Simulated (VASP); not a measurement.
# AlNi in VASP: single point with PBE

Aim: the single point of AlNi with PBE.

Everything below comes from runs of VASP 6.6.1. Logs are shortened: lines on timing, memory, paths and dates and some standing lists are left out, and cuts for length are marked.

## (1) The cell of the first run

The cell holds a slab with vacuum, 8 atoms: a = 2.893 Å, b = 4.091 Å, c = 20.137 Å, α = 90.00°, β = 90.00°, γ = 90.00°.

## (2) Single point, PBE

INCAR

```
SYSTEM = AlNi
ALGO     = Normal         ! electronic algorithm
DIPOL    = 0.5 0.5 0.500
EDIFF    = 1E-6           ! SCF threshold, eV
ENCUT    = 520            ! plane-wave cutoff, eV
GGA      = PE             ! functional
GGA_COMPAT= .FALSE.      
IDIPOL   = 3            
ISIF     = 2              ! what is computed and relaxed
ISMEAR   = 1              ! smearing method
LASPH    = .TRUE.         ! aspherical terms in the spheres
LCHARG   = .TRUE.         ! write CHGCAR
LDIPOL   = .TRUE.       
LELF     = .TRUE.         ! ELF
LREAL    = .FALSE.        ! projectors in reciprocal space
LVACPOTAV= .TRUE.       
LVHAR    = .TRUE.       
LWAVE    = .FALSE.        ! write WAVECAR
NBANDS   = 36             ! bands
NELM     = 120            ! most SCF steps
NELMDL   = -8           
PREC     = Accurate       ! precision mode
SIGMA    = 0.1            ! smearing width, eV
```

KPOINTS

```
k-points
0
G
  14 10 1
  0 0 0
```

POSCAR

```
AlNi
1.0
    2.8927730630      0.0000000000      0.0000000000
    0.0000000000      4.0909989103      0.0000000000
    0.0000000000      0.0000000000     20.1365224382
Ni Al
4 4
Direct
    0.0000000000      0.0000000000      0.3523922898
    0.0000000000      0.5000000000      0.4510977328
    0.0000000000      0.0000000000      0.5489022285
    0.0000000000      0.5000000000      0.6476077762
    0.5000000000      0.5000000000      0.3439620573
    0.5000000000      0.0000000000      0.4482634799
    0.5000000000      0.5000000000      0.5517365558
    0.5000000000      0.0000000000      0.6560378798
```

Potentials or basis: VASP PAW PBE potentials, release 64 (Ni, Al).

Started as:

```sh
$ cat potpaw_PBE.64/Ni/POTCAR potpaw_PBE.64/Al/POTCAR > POTCAR
$ mpirun -np 1 vasp_std > vasp.out
```

OUTCAR:

```text
SYSTEM = AlNi
   EDIFF = 1E-6
   ENCUT = 520
   GGA = PE
   ISIF = 2
   ISMEAR = 1
   LASPH = .TRUE.
   LREAL = .FALSE.
   NELM = 120
   NELMDL = -8
   PREC = Accurate

 ion  position               nearest neighbor table
   1  0.000  0.000  0.352-   6 2.41   6 2.41   5 2.51   5 2.51   5 2.51   5 2.51   2 2.85   2 2.85

   2  0.000  0.500  0.451-   7 2.49   7 2.49   6 2.51   6 2.51   6 2.51   6 2.51   5 2.60   5 2.60
                             3 2.84   3 2.84   1 2.85   1 2.85
   3  0.000  0.000  0.549-   6 2.49   6 2.49   7 2.51   7 2.51   7 2.51   7 2.51   8 2.60   8 2.60
                             2 2.84   2 2.84   4 2.85   4 2.85
   4  0.000  0.500  0.648-   7 2.41   7 2.41   8 2.51   8 2.51   8 2.51   8 2.51   3 2.85   3 2.85

   5  0.500  0.500  0.344-   1 2.51   1 2.51   1 2.51   1 2.51   2 2.60   2 2.60   6 2.93   6 2.93

   6  0.500  0.000  0.448-   1 2.41   1 2.41   3 2.49   3 2.49   2 2.51   2 2.51   2 2.51   2 2.51
                             7 2.92   7 2.92   5 2.93   5 2.93
   7  0.500  0.500  0.552-   4 2.41   4 2.41   2 2.49   2 2.49   3 2.51   3 2.51   3 2.51   3 2.51
                             6 2.92   6 2.92   8 2.93   8 2.93
   8  0.500  0.000  0.656-   4 2.51   4 2.51   4 2.51   4 2.51   3 2.60   3 2.60   7 2.93   7 2.93

  LATTYP: Found a simple orthorhombic cell.
 ALAT       =     2.8927730630
 B/A-ratio  =     1.4142135664
 C/A-ratio  =     6.9609755068

  Lattice vectors:

 A1 = (   2.8927730630,   0.0000000000,   0.0000000000)
 A2 = (   0.0000000000,   4.0909989103,   0.0000000000)
 A3 = (   0.0000000000,   0.0000000000,  20.1365224382)

Analysis of symmetry for initial positions (statically):
=====================================================================
 Subroutine PRICEL returns:
 Original cell was already a primitive cell.

 Routine SETGRP: Setting up the symmetry group for a
 simple orthorhombic supercell.

 Subroutine GETGRP returns: Found  8 space group operations
 (whereof  4 operations were pure point group operations)
 out of a pool of  8 trial point group operations.

The static configuration has the point symmetry C_2v.
 The point group associated with its full space group is D_2h.

Analysis of symmetry for dynamics (positions and initial velocities):
=====================================================================
 Subroutine PRICEL returns:
 Original cell was already a primitive cell.

 Routine SETGRP: Setting up the symmetry group for a
 simple orthorhombic supercell.

 Subroutine GETGRP returns: Found  8 space group operations
 (whereof  4 operations were pure point group operations)
 out of a pool of  8 trial point group operations.

The dynamic configuration has the point symmetry C_2v.
 The point group associated with its full space group is D_2h.

 Subroutine INISYM returns: Found  8 space group operations
 (whereof  4 operations are pure point group operations),
 and found     1 'primitive' translations

----------------------------------------------------------------------------------------

                                     Primitive cell

  volume of cell :     238.3023

  direct lattice vectors                    reciprocal lattice vectors
     2.892773063  0.000000000  0.000000000     0.345689060  0.000000000  0.000000000
     0.000000000  4.090998910  0.000000000     0.000000000  0.244439078  0.000000000
     0.000000000  0.000000000 20.136522438     0.000000000  0.000000000  0.049661008

  length of vectors
     2.892773063  4.090998910 20.136522438     0.345689060  0.244439078  0.049661008

  position of ions in fractional coordinates (direct lattice)
     0.000000000  0.000000000  0.352392290
     0.000000000  0.500000000  0.451097733
     0.000000000  0.000000000  0.548902228
     0.000000000  0.500000000  0.647607776
     0.500000000  0.500000000  0.343962057
     0.500000000  0.000000000  0.448263480
     0.500000000  0.500000000  0.551736556
     0.500000000  0.000000000  0.656037880

  ion indices of the primitive-cell ions
   primitive index   ion index
                 1           1
                 2           2
                 3           3
                 4           4
                 5           5
                 6           6
                 7           7
                 8           8

----------------------------------------------------------------------------------------

 KPOINTS: k-points

Automatic generation of k-mesh.
 Grid dimensions read from file:
 generate k-points for:   14   10    1

 Generating k-lattice:

  Cartesian coordinates                     Fractional coordinates (reciprocal lattice)
     0.024692076  0.000000000  0.000000000     0.071428571  0.000000000  0.000000000
     0.000000000  0.024443908  0.000000000     0.000000000  0.100000000  0.000000000
     0.000000000  0.000000000  0.049661008     0.000000000  0.000000000  1.000000000

  Length of vectors
     0.024692076  0.024443908  0.049661008

  Shift w.r.t. Gamma in fractional coordinates (k-lattice)
     0.000000000  0.000000000  0.000000000

 Subroutine IBZKPT returns following result:
 ===========================================

 Found     48 irreducible k-points:

 Following reciprocal coordinates:
            Coordinates               Weight
  0.000000  0.000000  0.000000      1.000000
  0.071429  0.000000  0.000000      2.000000
  0.142857  0.000000  0.000000      2.000000
  0.214286  0.000000  0.000000      2.000000
  0.285714  0.000000  0.000000      2.000000
  0.357143  0.000000  0.000000      2.000000
[... 16 lines left out ...]
  0.428571  0.200000  0.000000      4.000000
  0.500000  0.200000  0.000000      2.000000
 [... further k-points ...]
   k-points           NKPTS =     48   k-points in BZ     NKDIM =     48   number of bands    NBANDS=     36
   number of dos      NEDOS =    301   number of ions     NIONS =      8
   total plane-waves  NPLWV = 108000
   dimension x,y,z NGX =    24 NGY =   30 NGZ =  150
   dimension x,y,z NGXF=    48 NGYF=   60 NGZF=  300
   ions per type =               4   4
   NGX,Y,Z   is equivalent  to a cutoff of  13.79, 12.19, 12.38 a.u.
   NGXF,Y,Z  is equivalent  to a cutoff of  27.59, 24.38, 24.77 a.u.
 SYSTEM =  AlNi
   PREC   = accura    normal or accurate (medium, high low for compatibility)
   ISTART =      0    job   : 0-new  1-cont  2-samecut
   ICHARG =      2    charge: 1-file 2-atom 10-const
   ISPIN  =      1    spin polarized calculation?
   LNONCOLLINEAR =      F non collinear calculations
   LSORBIT =      F    spin-orbit coupling
   LASPH  =      T    aspherical Exc in radial PAW
   ENCUT  =  520.0 eV  38.22 Ry    6.18 a.u.   5.38  7.61 37.44*2*pi/ulx,y,z
   NELM   =    120;   NELMIN=  2; NELMDL= -8     # of ELM steps
   EDIFF  = 0.1E-05   stopping-criterion for ELM
   LREAL  =      F    real-space projection
   EDIFFG = 0.1E-04   stopping-criterion for IOM
   NSW    =      0    number of steps for IOM
   IBRION =     -1    ionic relax: 0-MD 1-quasi-New 2-CG
   NFREE  =      0    steps in history (QN), initial steepest desc. (CG)
   ISIF   =      2    stress and relaxation
   ISYM   =      2    0-nonsym 1-usesym 2-fastsym
   POTIM  = 0.5000    time-step for ionic-motion
   TEBEG  =    0.0;   TEEND  =   0.0 temperature during run
   PSTRESS=    0.0 pullay stress
   NELECT =      52.0000    total number of electrons
   NUPDOWN=      -1.0000    fix difference up-down
   EMIN   =  10.00;   EMAX   =-10.00  energy-range for DOS
   EFERMI =   0.00;   METHOD = LEGACY
   ISMEAR =     1;   SIGMA  =   0.10  broadening in eV -4-tet -1-fermi 0-gaus
   EFERMI_NEDOS =   21; number of points for ismear=-14 and -15
   IALGO  =     38    algorithm
   IMIX   =      4    mixing-type and parameters
     AMIX     =   0.40;   BMIX     =  1.00
     AMIX_MAG =   1.60;   BMIX_MAG =  1.00
  volume/ion in A,a.u.               =      29.79       201.02
  Fermi-wavevector in a.u.,A,eV,Ry     =   0.985598  1.862510 13.216750  0.971404
  Thomas-Fermi vector in A             =   2.116917
   LORBIT       =      0    0 simple, 1 ext, 2 COOP (PROOUT), +10 PAW based schemes
   GGA     = PE    functional components
   LHFCALC =     F    Hartree Fock is set to
   AEXX    =    0.0000 exact exchange contribution
   IVDW    =     0    specifies the selected vdW correction
   LEPSILON=     F    determine dielectric tensor
   LRPA    =     F    only Hartree local field effects (RPA)
 non-spin polarized calculation
 Methfessel and Paxton  Order N= 1 SIGMA  =   0.10
  energy-cutoff  :      520.00
  volume of cell :      238.30
 maximum number of plane-waves:      6463
 NGX is ok and might be reduce to    24
   NGX = 11   NGY = 15   NGZ = 75

 number of electron      52.0000038 magnetization

 dipolmoment           0.000000      0.000000      0.000018 electrons x Angstroem

 Free energy of the ion-electron system (eV)
  ---------------------------------------------------
  ext. energy  EPLUGINS =         0.00000000
  ---------------------------------------------------
  free energy    TOTEN  =       -39.83628083 eV

  energy without entropy =      -39.83269597  energy(sigma->0) =      -39.83508588

 E-fermi :   1.2392     XC(G=0):  -5.8777

 val. band max:        1.2366312638   @ k =   0.1429   0.4000   0.0000
 cond. band min:       1.2564132913   @ k =   0.0714   0.1000   0.0000
 fundamental gap:      0.0197820276
 Fermi energy:         1.2392160721

 k-point     1 :       0.0000    0.0000    0.0000
  band No.  band energies     occupation
      1      -9.2628      2.00000
      2      -7.8545      2.00000
      3      -5.9380      2.00000
      4      -4.2278      2.00000
      5      -2.2452      2.00000
      6      -2.0468      2.00000
[... 28 lines left out ...]
     35       6.4487      0.00000
     36       6.6199      0.00000

 k-point     2 :       0.0714    0.0000    0.0000
  band No.  band energies     occupation
      1      -9.1708      2.00000
      2      -7.7657      2.00000
      3      -5.8561      2.00000
      4      -4.1658      2.00000
      5      -2.1718      2.00000
      6      -2.0156      2.00000
[... 28 lines left out ...]
     35       6.2782      0.00000
     36       6.7080      0.00000

 k-point     3 :       0.1429    0.0000    0.0000
  band No.  band energies     occupation
      1      -8.8961      2.00000
      2      -7.5013      2.00000
      3      -5.6139      2.00000
      4      -3.9857      2.00000
      5      -1.9766      2.00000
      6      -1.9570      2.00000
[... 28 lines left out ...]
     35       5.9225      0.00000
     36       6.3242      0.00000
[... 742 lines left out ...]
 k-point    23 :       0.4286    0.2000    0.0000
  band No.  band energies     occupation
      1      -5.8264      2.00000
      2      -4.6745      2.00000
      3      -3.8072      2.00000
      4      -3.4096      2.00000
      5      -3.0380      2.00000
      6      -2.8449      2.00000
[... 28 lines left out ...]
     35       6.2719      0.00000
     36       6.6335      0.00000

 k-point    24 :       0.5000    0.2000    0.0000
  band No.  band energies     occupation
      1      -5.0085      2.00000
      2      -4.6325      2.00000
      3      -4.1261      2.00000
      4      -3.3581      2.00000
      5      -3.2130      2.00000
      6      -2.8576      2.00000
[... 28 lines left out ...]
     35       5.6012      0.00000
     36       5.7123      0.00000

 [... further k-points ...]

------------------------ aborting loop because EDIFF is reached ----------------------------------------

  FORCE on cell =-STRESS in cart. coord.  units (eV):
  Direction    XX          YY          ZZ          XY          YZ          ZX
  --------------------------------------------------------------------------------------
  -------------------------------------------------------------------------------------
  Total       -4.2488949     -4.4987682      0.0819406      0.0000000      0.0000000      0.0000000
  in kB      -28.5665880    -30.2465610      0.5509109      0.0000000      0.0000000      0.0000000
  external PRESSURE =     -19.4207460 kB  Pullay stress =       0.0000000 kB

 VOLUME and BASIS-vectors are now :
 -----------------------------------------------------------------------------
  energy-cutoff  :      520.00
  volume of cell :      238.30
      direct lattice vectors                 reciprocal lattice vectors
     2.892773063  0.000000000  0.000000000     0.345689060  0.000000000  0.000000000
     0.000000000  4.090998910  0.000000000     0.000000000  0.244439078  0.000000000
     0.000000000  0.000000000 20.136522438     0.000000000  0.000000000  0.049661008

 POSITION                                       TOTAL-FORCE (eV/Angst)
 -----------------------------------------------------------------------------------
      0.00000      0.00000      7.09596         0.000000      0.000000     -0.022161
      0.00000      2.04550      9.08354         0.000000      0.000000     -0.005254
      0.00000      0.00000     11.05298         0.000000      0.000000      0.005254
      0.00000      2.04550     13.04057         0.000000      0.000000      0.022161
      1.44639      2.04550      6.92620         0.000000      0.000000      0.003419
      1.44639      0.00000      9.02647         0.000000      0.000000      0.015421
      1.44639      2.04550     11.11006         0.000000      0.000000     -0.015421
      1.44639      0.00000     13.21032         0.000000      0.000000     -0.003419
 -----------------------------------------------------------------------------------
    total drift:                                0.000000      0.000000      0.001634

  FREE ENERGIE OF THE ION-ELECTRON SYSTEM (eV)
  ---------------------------------------------------
  free  energy   TOTEN  =       -39.8362808311 eV

  energy  without entropy=      -39.8326959696  energy(sigma->0) =      -39.83508588

 vacuum level on the upper side and lower side of the slab         5.973         5.973
```

Run time: 17 min. Hardware: 1 thread of Oxide Virtual Turin-like, shared host; peak memory 0.48 GiB.

What came out:

- Free energy: -39.8363 eV
- Largest force: 0.022 eV/Å
- Band gap on the k mesh: zero (bands 26 and 27 overlap by 1.22 eV)

Forces in eV/Å, atoms in the order of the input:
```
Ni   0.000  0.000 -0.022
Ni   0.000  0.000 -0.005
Ni   0.000  0.000  0.005
Ni   0.000  0.000  0.022
Al   0.000  0.000  0.003
Al   0.000  0.000  0.015
Al   0.000  0.000 -0.015
Al   0.000  0.000 -0.003
```

Levels at points of the mesh, in eV from the Fermi level:
| k point | band 23 | band 24 | band 25 | band 26 | band 27 | band 28 | band 29 | band 30 |
| --- | --- | --- | --- | --- | --- | --- | --- | --- |
| (0.00, 0.00, 0.00) | -1.29 | -1.28 | -1.23 | -1.09 | 0.25 | 2.01 | 2.13 | 2.73 |
| (0.50, 0.00, 0.00) | -0.75 | -0.54 | -0.32 | -0.03 | 1.00 | 1.49 | 2.77 | 3.00 |
| (0.00, 0.50, 0.00) | -1.19 | -1.19 | -0.83 | -0.83 | 0.22 | 0.22 | 1.50 | 1.50 |
| (0.50, 0.50, 0.00) | -0.95 | -0.95 | -0.79 | -0.79 | -0.46 | -0.46 | 1.95 | 1.95 |

Spin polarisation is off, so any magnetic state and its effect on volume and gap are missing.
